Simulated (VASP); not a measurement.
# Si6C in VASP: notebook

Si6C is run at these levels: PBE; tasks: relaxation of the atoms.

Program: VASP 6.6.1. These are calculated values, not measurements. Logs are shortened: lines on timing, memory, paths and dates and some standing lists are left out, and cuts for length are marked.

## Step 1: The cell of the first run

The cell holds a slab with vacuum, 7 atoms: a = 3.851 Å, b = 3.851 Å, c = 22.532 Å, α = 90.00°, β = 90.00°, γ = 120.00°.

## Step 2: Relaxation of the atoms, PBE, collinear spin

INCAR

```
SYSTEM = Si6C
ALGO = Normal ; DIPOL = 0.5 0.5 0.365
EDIFF = 1E-6 ; EDIFFG = -0.025
ENCUT = 520 ; GGA = PE
IBRION = 2 ; IDIPOL = 3
ISIF = 2 ; ISMEAR = 0
ISPIN = 2 ; KPAR = 4
LASPH = .True. ; LCHARG = .False.
LDIPOL = .True. ; LORBIT = 11
LREAL = .False. ; LWAVE = .False.
MAGMOM = 0 0 0 0 0 0 2 ; NELM = 150
NSW = 36 ; PREC = Accurate
SIGMA = 0.05
```

KPOINTS

```
k-points
0
Gamma
  9 9 1
  0 0 0
```

POSCAR

```
Si6C
1.0
    3.8510822306      0.0000000000      0.0000000000
   -1.9255411153      3.3351350437      0.0000000000
    0.0000000000      0.0000000000     22.5320434164
Si C
6 1
Selective dynamics
Direct
    0.6666666667      0.3333333333      0.1775249553  F F F
    0.3333333333      0.6666666667      0.2130781056  F F F
    0.3333333333      0.6666666667      0.3187611699  F F F
    0.6666666667      0.3333333333      0.3526876073  F F F
    0.6666666667      0.3333333333      0.4598253220  F F F
    0.3333333333      0.6666666667      0.4896157536  F F F
    0.5000000000      1.0000000000      0.5465501281  F F T
```

Potentials or basis: VASP PAW PBE potentials, release 64 (Si, C).

On the command line:

```sh
$ cat potpaw_PBE.64/Si/POTCAR potpaw_PBE.64/C/POTCAR > POTCAR
$ mpirun -np 4 vasp_std > vasp.out
```

OUTCAR:

```text
SYSTEM = Si6C
   EDIFF = 1E-6
   EDIFFG = -0.025
   ENCUT = 520
   GGA = PE
   IBRION = 2
   ISIF = 2
   ISMEAR = 0
   ISPIN = 2
   LASPH = .True.
   LORBIT = 11
   LREAL = .False.
   NELM = 150
   NSW = 36
   PREC = Accurate

 ion  position               nearest neighbor table
   1  0.667  0.333  0.178-   2 2.36   2 2.36   2 2.36
   2  0.333  0.667  0.213-   1 2.36   1 2.36   1 2.36   3 2.38
   3  0.333  0.667  0.319-   4 2.35   4 2.35   4 2.35   2 2.38
   4  0.667  0.333  0.353-   3 2.35   3 2.35   3 2.35   5 2.41
   5  0.667  0.333  0.460-   7 2.25   6 2.32   6 2.32   6 2.32   4 2.41
   6  0.333  0.667  0.490-   7 1.70   5 2.32   5 2.32   5 2.32
   7  0.500  0.000  0.547-   6 1.70   5 2.25

  LATTYP: Found a hexagonal cell.
 ALAT       =     3.8510822306
 C/A-ratio  =     5.8508341467

  Lattice vectors:

 A1 = (   3.8510822306,   0.0000000000,   0.0000000000)
 A2 = (  -1.9255411153,   3.3351350437,   0.0000000000)
 A3 = (   0.0000000000,   0.0000000000,  22.5320434164)

Analysis of symmetry for initial positions (statically):
=====================================================================
 Subroutine PRICEL returns:
 Original cell was already a primitive cell.

 Routine SETGRP: Setting up the symmetry group for a
 hexagonal supercell.

 Subroutine GETGRP returns: Found  2 space group operations
 (whereof  2 operations were pure point group operations)
 out of a pool of 24 trial point group operations.

The static configuration has the point symmetry C_1h.

Analysis of symmetry for dynamics (positions and initial velocities):
=====================================================================
 Subroutine PRICEL returns:
 Original cell was already a primitive cell.

 Routine SETGRP: Setting up the symmetry group for a
 hexagonal supercell.

 Subroutine GETGRP returns: Found  2 space group operations
 (whereof  2 operations were pure point group operations)
 out of a pool of 24 trial point group operations.

The dynamic configuration has the point symmetry C_1h.

Analysis of constrained symmetry for selective dynamics:
=====================================================================
 Subroutine PRICEL returns:
 Original cell was already a primitive cell.

 Routine SETGRP: Setting up the symmetry group for a
 hexagonal supercell.

 Subroutine GETGRP returns: Found  2 space group operations
 (whereof  2 operations were pure point group operations)
 out of a pool of 24 trial point group operations.

The constrained configuration has the point symmetry C_1h.

Analysis of structural, dynamic, and magnetic symmetry:
=====================================================================
 Subroutine PRICEL returns:
 Original cell was already a primitive cell.

 Routine SETGRP: Setting up the symmetry group for a
 hexagonal supercell.

 Subroutine GETGRP returns: Found  2 space group operations
 (whereof  2 operations were pure point group operations)
 out of a pool of 24 trial point group operations.

The overall configuration has the point symmetry C_1h.

 Subroutine INISYM returns: Found  2 space group operations
 (whereof  2 operations are pure point group operations),
 and found     1 'primitive' translations

----------------------------------------------------------------------------------------

                                     Primitive cell

  volume of cell :     289.3988

  direct lattice vectors                    reciprocal lattice vectors
     3.851082231  0.000000000  0.000000000     0.259667268  0.149918967  0.000000000
    -1.925541115  3.335135044  0.000000000     0.000000000  0.299837934  0.000000000
     0.000000000  0.000000000 22.532043416     0.000000000  0.000000000  0.044381239

  length of vectors
     3.851082231  3.851082231 22.532043416     0.299837934  0.299837934  0.044381239

  position of ions in fractional coordinates (direct lattice)
     0.666666667  0.333333333  0.177524955
     0.333333333  0.666666667  0.213078106
     0.333333333  0.666666667  0.318761170
     0.666666667  0.333333333  0.352687607
[... 77 lines left out ...]
   ICHARG =      2    charge: 1-file 2-atom 10-const
   ISPIN  =      2    spin polarized calculation?
   LNONCOLLINEAR =      F non collinear calculations
   LSORBIT =      F    spin-orbit coupling
   LASPH  =      T    aspherical Exc in radial PAW
   ENCUT  =  520.0 eV  38.22 Ry    6.18 a.u.   7.16  7.16 41.89*2*pi/ulx,y,z
   NELM   =    150;   NELMIN=  2; NELMDL= -5     # of ELM steps
   EDIFF  = 0.1E-05   stopping-criterion for ELM
   LREAL  =      F    real-space projection
   EDIFFG = -.3E-01   stopping-criterion for IOM
   NSW    =     36    number of steps for IOM
   IBRION =      2    ionic relax: 0-MD 1-quasi-New 2-CG
   NFREE  =      1    steps in history (QN), initial steepest desc. (CG)
   ISIF   =      2    stress and relaxation
   ISYM   =      2    0-nonsym 1-usesym 2-fastsym
   POTIM  = 0.5000    time-step for ionic-motion
   TEBEG  =    0.0;   TEEND  =   0.0 temperature during run
   PSTRESS=    0.0 pullay stress
   NELECT =      28.0000    total number of electrons
   NUPDOWN=      -1.0000    fix difference up-down
   EMIN   =  10.00;   EMAX   =-10.00  energy-range for DOS
   EFERMI =   0.00;   METHOD = LEGACY
   ISMEAR =     0;   SIGMA  =   0.05  broadening in eV -4-tet -1-fermi 0-gaus
   EFERMI_NEDOS =   21; number of points for ismear=-14 and -15
   IALGO  =     38    algorithm
   IMIX   =      4    mixing-type and parameters
     AMIX     =   0.40;   BMIX     =  1.00
     AMIX_MAG =   1.60;   BMIX_MAG =  1.00
  volume/ion in A,a.u.               =      41.34       278.99
  Fermi-wavevector in a.u.,A,eV,Ry     =   0.751557  1.420237  7.685086  0.564838
  Thomas-Fermi vector in A             =   1.848566
   LORBIT       =     11    0 simple, 1 ext, 2 COOP (PROOUT), +10 PAW based schemes
   GGA     = PE    functional components
   LHFCALC =     F    Hartree Fock is set to
   AEXX    =    0.0000 exact exchange contribution
   IVDW    =     0    specifies the selected vdW correction
   LEPSILON=     F    determine dielectric tensor
   LRPA    =     F    only Hartree local field effects (RPA)
 conjugate gradient relaxation of ions
 spin polarized calculation
 Gauss-broadening in eV      SIGMA  =   0.05
  energy-cutoff  :      520.00
  volume of cell :      289.40
 maximum number of plane-waves:      7845
 NGX is ok and might be reduce to    30

 dipolmoment           0.000000      0.000000     -0.049440 electrons x Angstroem

--------------------------------------- Ionic step        1  -------------------------------------------

 number of electron      28.0000001 magnetization       1.5255988

 Free energy of the ion-electron system (eV)
  ---------------------------------------------------
  ext. energy  EPLUGINS =         0.00000000
  ---------------------------------------------------
  free energy    TOTEN  =       -35.09318277 eV

  energy without entropy =      -35.09065372  energy(sigma->0) =      -35.09191825

------------------------ aborting loop because EDIFF is reached ----------------------------------------

  FORCE on cell =-STRESS in cart. coord.  units (eV):
  Direction    XX          YY          ZZ          XY          YZ          ZX
  --------------------------------------------------------------------------------------
  -------------------------------------------------------------------------------------
  Total        0.7791228      6.2094071      0.3232022      0.0000000      5.0161528      0.0000000
  in kB        4.3133998     34.3766792      1.7893205      0.0000000     27.7705543      0.0000000
  external PRESSURE =      13.4931332 kB  Pullay stress =       0.0000000 kB
[... 69 lines left out ...]
--------------------------------------- Ionic step        3  -------------------------------------------

 number of electron      28.0000001 magnetization       1.5684025

 dipolmoment           0.000000      0.000000      0.142558 electrons x Angstroem

 Free energy of the ion-electron system (eV)
  ---------------------------------------------------
  ext. energy  EPLUGINS =         0.00000000
  ---------------------------------------------------
  free energy    TOTEN  =       -35.10563338 eV

  energy without entropy =      -35.10300451  energy(sigma->0) =      -35.10431895

 E-fermi :  -0.5805     XC(G=0):  -4.8777

 val. band max:       -0.5988523464   @ k =  -0.4444   0.3333   0.0000
 cond. band min:      -0.5676126749   @ k =   0.4444  -0.0000   0.0000
 fundamental gap:      0.0312396715
 Fermi energy:        -0.5804825766

 spin component 1

 k-point     1 :       0.0000    0.0000    0.0000
  band No.  band energies     occupation
      1     -13.5846      1.00000
      2     -12.2675      1.00000
      3     -11.1002      1.00000
      4      -9.1017      1.00000
      5      -6.1976      1.00000
      6      -3.6974      1.00000
[... 505 lines left out ...]
      6      -7.1828      1.00000
[... 11 lines left out ...]
     18       2.1399      0.00000
     19       2.7797      0.00000

 [... further k-points ...]

 spin component 2

 k-point     1 :       0.0000    0.0000    0.0000
  band No.  band energies     occupation
      1     -13.3074      1.00000
      2     -12.1227      1.00000
      3     -10.9077      1.00000
      4      -8.7656      1.00000
      5      -5.8921      1.00000
      6      -3.3510      1.00000
[... 505 lines left out ...]
      6      -6.9429      1.00000
[... 11 lines left out ...]
     18       2.4069      0.00000
     19       2.9138      0.00000

 [... further k-points ...]

------------------------ aborting loop because EDIFF is reached ----------------------------------------

 vacuum level on the upper side and lower side of the slab       (xc-potential included)         1.019        -0.971

  FORCE on cell =-STRESS in cart. coord.  units (eV):
  Direction    XX          YY          ZZ          XY          YZ          ZX
  --------------------------------------------------------------------------------------
  -------------------------------------------------------------------------------------
  Total        0.8322410      5.3516187     -0.4204238      0.0000000      4.1056266      0.0000000
  in kB        4.6074741     29.6277692     -2.3275610      0.0000000     22.7296753      0.0000000
  external PRESSURE =      10.6358941 kB  Pullay stress =       0.0000000 kB
[... 22 lines left out ...]
  FREE ENERGIE OF THE ION-ELECTRON SYSTEM (eV)
  ---------------------------------------------------
  free  energy   TOTEN  =       -35.1056333797 eV

  energy  without entropy=      -35.1030045109  energy(sigma->0) =      -35.10431895

 reached required accuracy - stopping structural energy minimisation

 vacuum level on the upper side and lower side of the slab         6.028         3.982

 total charge

# of ion       s       p       d       tot
------------------------------------------
    1        0.794   0.847   0.000   1.640
    2        0.755   0.913   0.000   1.668
    3        0.761   0.918   0.000   1.679
    4        0.759   0.913   0.000   1.672
    5        0.755   0.921   0.000   1.677
    6        0.788   0.986   0.000   1.774
    7        0.996   1.207   0.000   2.203
--------------------------------------------------
tot          5.608   6.706   0.000  12.313

 magnetization (x)

# of ion       s       p       d       tot
------------------------------------------
    1        0.035   0.175   0.000   0.211
    2        0.004   0.014   0.000   0.018
    3        0.010   0.040   0.000   0.049
    4        0.003   0.008   0.000   0.011
    5        0.009   0.029   0.000   0.038
    6       -0.000   0.006   0.000   0.006
    7        0.017   0.272   0.000   0.289
--------------------------------------------------
tot          0.077   0.545   0.000   0.622
```

Wall time 6.7 min (4 MPI ranks of Intel Xeon Platinum 8488C (Sapphire Rapids), shared host); peak memory 0.64 GiB.

What came out:

```
Free energy                                           : -35.1056 eV
Energy gained by relaxing                             : 1.8 meV/atom
Ionic steps                                           : 3
Net moment                                            : 1.57 μB per cell
Site moments                                          : Si +0.21, +0.02, +0.05, +0.01, +0.04 (each value once); C +0.29 μB
Valence electrons inside the program's atomic spheres : Si 1.64, 1.67, 1.68, 1.77 (each value once); C 2.20
```

The path:
| step | energy change (eV) | largest force on free atoms (eV/Å) | pressure (GPa) |
| --- | --- | --- | --- |
| 1 | 0.0000 | 0.5941 | 1.35 |
| 2 | -0.0111 | 0.1888 | 1.16 |
| 3 | -0.0125 | 0.0022 | 1.06 |

Final structure:
```yaml
crystal:
  lattice:
    - [3.85108, 0.00000, 0.00000]
    - [-1.92554, 3.33514, 0.00000]
    - [0.00000, 0.00000, 22.53204]
  atoms:
    - { symbol: Si, position: [0.66667, 0.33333, 0.17752] }
    - { symbol: Si, position: [0.33333, 0.66667, 0.21308] }
    - { symbol: Si, position: [0.33333, 0.66667, 0.31876] }
    - { symbol: Si, position: [0.66667, 0.33333, 0.35269] }
    - { symbol: Si, position: [0.66667, 0.33333, 0.45983] }
    - { symbol: Si, position: [0.33333, 0.66667, 0.48962] }
    - { symbol: C, position: [0.50000, 0.00000, 0.54846] }
```

Caveat: a moment this small can come from the mesh or the smearing.

## Step 3: Relaxation of the atoms, PBE, collinear spin

INCAR

```
PREC     = Accurate       # precision mode
ENCUT    = 520            # plane-wave cutoff, eV
EDIFF    = 1E-6           # SCF threshold, eV
ISMEAR   = 0              # smearing method
SIGMA    = 0.05           # smearing width, eV
LREAL    = False          # projectors in reciprocal space
LASPH    = True           # aspherical terms in the spheres
NELM     = 150            # most SCF steps
ALGO     = Normal         # electronic algorithm
ISIF     = 2              # what is computed and relaxed
LWAVE    = False          # write WAVECAR
LCHARG   = False          # write CHGCAR
ISPIN    = 2              # spin polarisation
MAGMOM   = 0 0 0 0 0 0 2  # initial moments
LORBIT   = 11             # projections on sites
LDIPOL   = True         
IDIPOL   = 3            
DIPOL    = 0.5 0.5 0.365
GGA      = PE             # functional
IBRION   = 2              # ionic algorithm
NSW      = 36             # ionic steps
EDIFFG   = -0.025         # ionic threshold
KPAR     = 4
```

KPOINTS

```
Automatic mesh
0
Gamma
  9 9 1
```

Edit POSCAR of step 2 so:

```diff
@@ -15,2 +15,2 @@
     0.3333333333      0.6666666667      0.4896157536  F F F
-    0.5000000000      1.0000000000      0.5465501281  F F T
+    0.6666666667      0.8333333333      0.5465501281  F F T
```

Potentials or basis: VASP PAW PBE potentials, release 64 (Si, C).

On the command line:

```sh
$ cat potpaw_PBE.64/Si/POTCAR potpaw_PBE.64/C/POTCAR > POTCAR
$ mpirun -np 4 vasp_std > vasp.out
```

It took 12 min on 4 MPI ranks of Intel Xeon Platinum 8488C (Sapphire Rapids), shared host; peak memory 0.66 GiB.

It converged, with:

* Free energy: -34.5733 eV
* Energy gained by relaxing: 11.7 meV/atom
* Ionic steps: 4
* Net moment: 0.13 μB per cell
* Site moments: Si -0.19, -0.02, -0.04, +0.00, +0.02, -0.00; C +0.36 μB
* Valence electrons inside the program's atomic spheres: Si 1.64, 1.67, 1.68, 1.74 (each value once); C 2.15

Step by step:
| step | energy change (eV) | largest force on free atoms (eV/Å) | pressure (GPa) |
| --- | --- | --- | --- |
| 1 | 0.0000 | 1.4034 | 1.39 |
| 2 | -0.0657 | 0.5837 | 0.98 |
| 3 | -0.0807 | 0.1508 | 0.58 |
| 4 | -0.0820 | 0.0114 | 0.65 |

Final structure:
```yaml
crystal:
  lattice:
    - [3.85108, 0.00000, 0.00000]
    - [-1.92554, 3.33514, 0.00000]
    - [0.00000, 0.00000, 22.53204]
  atoms:
    - { symbol: Si, position: [0.66667, 0.33333, 0.17752] }
    - { symbol: Si, position: [0.33333, 0.66667, 0.21308] }
    - { symbol: Si, position: [0.33333, 0.66667, 0.31876] }
    - { symbol: Si, position: [0.66667, 0.33333, 0.35269] }
    - { symbol: Si, position: [0.66667, 0.33333, 0.45983] }
    - { symbol: Si, position: [0.33333, 0.66667, 0.48962] }
    - { symbol: C, position: [0.66667, 0.83333, 0.55225] }
```

Levels at points of the mesh, in eV from the Fermi level:
Spin up:
| k point | band 12 | band 13 | band 14 | band 15 | band 16 | band 17 |
| --- | --- | --- | --- | --- | --- | --- |
| (0.00, 0.00, 0.00) | -0.31 | -0.06 | 0.02 | 0.62 | 1.19 | 1.31 |
Spin down:
```tsv
k point	band 11	band 12	band 13	band 14	band 15	band 16	band 17	band 18
(0.00, 0.00, 0.00)	-0.55	-0.16	-0.16	0.20	0.84	1.22	1.78	1.89
```
